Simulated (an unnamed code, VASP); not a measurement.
Given: the input of a run of VASP 6.6.1 on TiSe2.

Contents of INCAR:

```
SYSTEM = TiSe2
PREC     = Accurate       ! precision mode
ENCUT    = 500            ! plane-wave cutoff, eV
EDIFF    = 1E-6           ! SCF threshold, eV
ISMEAR   = -1             ! smearing method
SIGMA    = 0.05           ! smearing width, eV
LREAL    = .FALSE.        ! projectors in reciprocal space
LASPH    = .TRUE.         ! aspherical terms in the spheres
NELM     = 120            ! most SCF steps
ALGO     = Normal         ! electronic algorithm
ISIF     = 2              ! what is computed and relaxed
LWAVE    = .FALSE.        ! write WAVECAR
LCHARG   = .TRUE.         ! write CHGCAR
GGA      = LIBXC          ! functional
LIBXC1   = GGA_X_B88    
LIBXC2   = GGA_C_PBE    
LELF     = .TRUE.         ! ELF
LVHAR    = .TRUE.       
NBANDS   = 19             ! bands
GGA_COMPAT= .FALSE.
```

KPOINTS

```
Automatic mesh
0
G
  9 9 5
  0 0 0
```

Contents of POSCAR:

```
TiSe2
1.0
    3.5360000000      0.0000000000      0.0000000000
   -1.7680000000      3.0622658278      0.0000000000
    0.0000000000      0.0000000000      6.0040000000
Se Ti
2 1
Direct
    0.6666666667      0.3333333333      0.7448000000
    0.3333333333      0.6666666667      0.2552000000
    0.0000000000      0.0000000000      0.0000000000
```

Potentials or basis: VASP PAW PBE potentials, release 64 (Se, Ti_sv).

Launch:

```console
$ cat potpaw_PBE.64/Se/POTCAR potpaw_PBE.64/Ti_sv/POTCAR > POTCAR
$ mpirun -np 1 vasp_std > vasp.out
```

Translate it to the unnamed code. Potentials there: unnamed-code PAW.

As run (the cutoff follows the program's own potentials):

File input.yaml:

```yaml
crystal:
  lattice:
    - [3.536, 0.0, 0.0]
    - [-1.768, 3.0622658278, 0.0]
    - [0.0, 0.0, 6.004]
  atoms:
    - { symbol: Se, position: [0.6666666667, 0.3333333333, 0.7448] }
    - { symbol: Se, position: [0.3333333333, 0.6666666667, 0.2552] }
    - { symbol: Ti, position: [0.0, 0.0, 0.0] }
hamiltonian:
  xc: { exchange: b88, correlation: pbe }
  pseudopotentials: { kind: paw }
kpoints:
  mp_grid: { grid: [9, 9, 5] }
scf:
  occupations: { method: fermi_dirac, width: 0.05 }
output:
  forces: true
  stress: true
  eigenvalues: true
```

Potentials or basis: unnamed-code PAW.

Command:

```console
$ dft run input.yaml --threads 2 --pin off --max-ram 5120MiB --backend cpu --events-out ev --progress --plain --runs-dir out
```

Both were run:

|  | VASP | unnamed code | unnamed code less VASP |
| --- | --- | --- | --- |
| gap on the k mesh at the Fermi level (eV) | none | none | - |
| pressure (GPa) | 1.4 | 1.4 | -0.09 |
| traceless stress, the component that is largest in VASP (GPa) | 0.72 | 0.71 | -0.013 |
| rms of the force components (eV/Å) | 0.034 | 0.025 | -0.0085 |

VASP's potentials were made for PBE, not for b88 exchange, pbe correlation. Atom by atom the forces differ by 0.008 eV/Å (rms over components). A gap of «none» marks a metal or a gap that the smearing closes. VASP's potentials hold 24 valence electrons a cell and the unnamed code's 44, so a difference there can come from the potentials and not from the codes.

Time and hardware:

- unnamed code: 2.6 s of wall time on 2 threads of an Arm Neoverse V1, started by `dft run input.yaml --threads 2 --pin off --max-ram 5120MiB --backend cpu --events-out ev --progress --plain --runs-dir out`.

Each run was timed once on a shared host, so it is rough. A run may also have computed things that aren't shown. The unnamed code was a development build. These times show the scale of the cost.
